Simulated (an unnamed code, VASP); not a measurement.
**Two plane-wave programs on CdTe**

The input POSCAR:

```
CdTe
1.0
    0.0000000000      3.2143560138      3.2143560138
    3.2143560138      0.0000000000      3.2143560138
    3.2143560138      3.2143560138      0.0000000000
Cd Te
1 1
Direct
    0.0000000000      0.0000000000      0.0000000000
    0.2500000000      0.2500000000      0.2500000000
```

Contents of INCAR.step1:

```
PREC = Accurate ; ENCUT = 520
ISMEAR = -1 ; SIGMA = 0.02
LREAL = False ; LASPH = True
NELM = 150 ; MAGMOM = 0 0 0 0 0 0
LSORBIT = True ; GGA_COMPAT = False
NBANDS = 30 ; GGA = PE
ALGO = Normal ; EDIFF = 1E-4
LWAVE = True ; LCHARG = False
```

The input INCAR.step2:

```
PREC = Accurate ; ENCUT = 520
EDIFF = 1E-7 ; ISMEAR = -1
SIGMA = 0.02 ; LREAL = False
LASPH = True ; NELM = 150
ALGO = Normal ; ISIF = 2
LWAVE = False ; LCHARG = True
MAGMOM = 0 0 0 0 0 0 ; LORBIT = 11
LSORBIT = True ; GGA_COMPAT = False
LORBMOM = True ; METAGGA = R2SCAN
LMIXTAU = True ; LVHAR = True
NBANDS = 30 ; ISTART = 1
```

Contents of KPOINTS:

```
Automatic mesh
0
Gamma
  6 6 6
```

Input for the unnamed code:

```yaml
crystal:
  lattice:
    - [0.0, 3.2143560138, 3.2143560138]
    - [3.2143560138, 0.0, 3.2143560138]
    - [3.2143560138, 3.2143560138, 0.0]
  atoms:
    - { symbol: Cd, position: [0.0, 0.0, 0.0] }
    - { symbol: Te, position: [0.25, 0.25, 0.25] }
kpoints:
  mp_grid: { grid: [6, 6, 6] }
  band_path:
    path:
      - [0.0, 0.0, 0.0]
      - [-0.5, -0.5, 0.0]
      - [-0.375, -0.375, 0.25]
      - [-0.375, 0.0, 0.375]
      - [0.0, 0.0, 0.5]
      - [-0.5, -0.25, 0.25]
    npoints: 1
hamiltonian:
  xc: r2scan
scf:
  occupations: { method: fermi_dirac, width: 0.02 }
  n_extra_bands: 8
magnetization:
  noncollinear: true
  spin_orbit: true
output:
  forces: true
  stress: true
  eigenvalues: true
```

Change from the starting cell: hydrostatic strain -2.0%.

Alike in both runs: task single point; functional r2SCAN; k mesh 6 × 6 × 6; occupations fermi-dirac, width 0.02 eV; non-collinear spin, spin-orbit coupling.

|  | VASP | unnamed code |
| --- | --- | --- |
| version | VASP 6.6.1 | unnamed code |
| potentials or method | VASP PAW PBE potentials, release 64 (Cd, Te) | plane waves, PAW |
| plane-wave cutoff (eV) | 520 | 500 |
| valence electrons in the cell | 18 | 36 |

|  | VASP | unnamed code | unnamed code less VASP |
| --- | --- | --- | --- |
| pressure (GPa) | 2.9 | 2.8 | -0.16 |

VASP's potentials were made for PBE, not for r2SCAN. VASP's potentials hold 18 valence electrons a cell and the unnamed code's 36, so a difference there can come from the potentials and not from the codes.

Cost of the runs:

- unnamed code: 4 s of wall time on 1 NVIDIA H100 GPU, with 2 threads of an AMD EPYC 7R13 (Zen 3).

Each run was timed once on a shared host, so it is rough. A time includes anything else that the run computed. The unnamed code was a development build.
